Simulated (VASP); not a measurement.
Set up this calculation in VASP 6.6.1, as the native input.

```yaml
Task: single point
Functional: PBEsol
Potentials_or_basis: VASP PAW PBE potentials, release 64 (In_d, P)
Cutoff: 500 eV
k_mesh: 7 × 7 × 4
Occupations: gaussian, width 0.15 eV
Spin: no spin polarisation
Dipole_correction: no
Further_INCAR_settings: ALGO = Normal; EDIFF = 1e-06; NBANDS = 70
```

The structure of InP3 lies in POSCAR:

```
InP3
1.0
    3.7149867674     -2.1448486102     -3.2793763047
    0.0000000000      4.2896972204     -3.2793763047
    7.4299735348      4.2896972204      6.5587526093
In P
4 12
Direct
    0.7267210966      0.7267210966      0.1366394517
    0.7267210966      0.7267210966      0.6366394517
    0.2732789034      0.2732789034      0.3633605483
    0.2732789034      0.2732789034      0.8633605483
    0.7588073689      0.2052891165      0.3973554417
    0.7588073689      0.2052891165      0.8973554417
    0.2052891165      0.7588073689      0.3973554417
    0.2052891165      0.7588073689      0.8973554417
    0.2052891165      0.2052891165      0.1205963156
    0.2052891165      0.2052891165      0.6205963156
    0.2411926311      0.7947108835      0.1026445583
    0.2411926311      0.7947108835      0.6026445583
    0.7947108835      0.7947108835      0.3794036844
    0.7947108835      0.7947108835      0.8794036844
    0.7947108835      0.2411926311      0.1026445583
    0.7947108835      0.2411926311      0.6026445583
```

The input as run:

INCAR

```
PREC = Accurate
ENCUT = 500
EDIFF = 1E-6
ISMEAR = 0
SIGMA = 0.15
LREAL = False
LASPH = True
NELM = 120
ALGO = Normal
ISIF = 2
LWAVE = False
LCHARG = False
GGA = PS
NBANDS = 70
GGA_COMPAT = False
```

KPOINTS

```
Automatic mesh
0
Gamma
  7 7 4
```

Potentials or basis: VASP PAW PBE potentials, release 64 (In_d, P).

Command:

```sh
$ cat potpaw_PBE.64/In_d/POTCAR potpaw_PBE.64/P/POTCAR > POTCAR
$ mpirun -np 1 vasp_std > vasp.out
```

Results of the run:

```
Pressure               : -0.1 GPa
Largest force          : 0.068 eV/Å
Band gap on the k mesh : zero (bands 56 and 57 overlap by 0.69 eV)
```

Caveat: semilocal functionals underestimate gaps, so a narrow gap can read as zero; the PAW data sets were made with another functional, which shifts forces and pressure a little; spin-orbit coupling is left out, which moves the levels of the heavy elements.

Wall time 15 min on 1 thread of Intel(R) Xeon(R) 6975P-C (Granite Rapids) (shared host), peak memory 0.9 GiB.
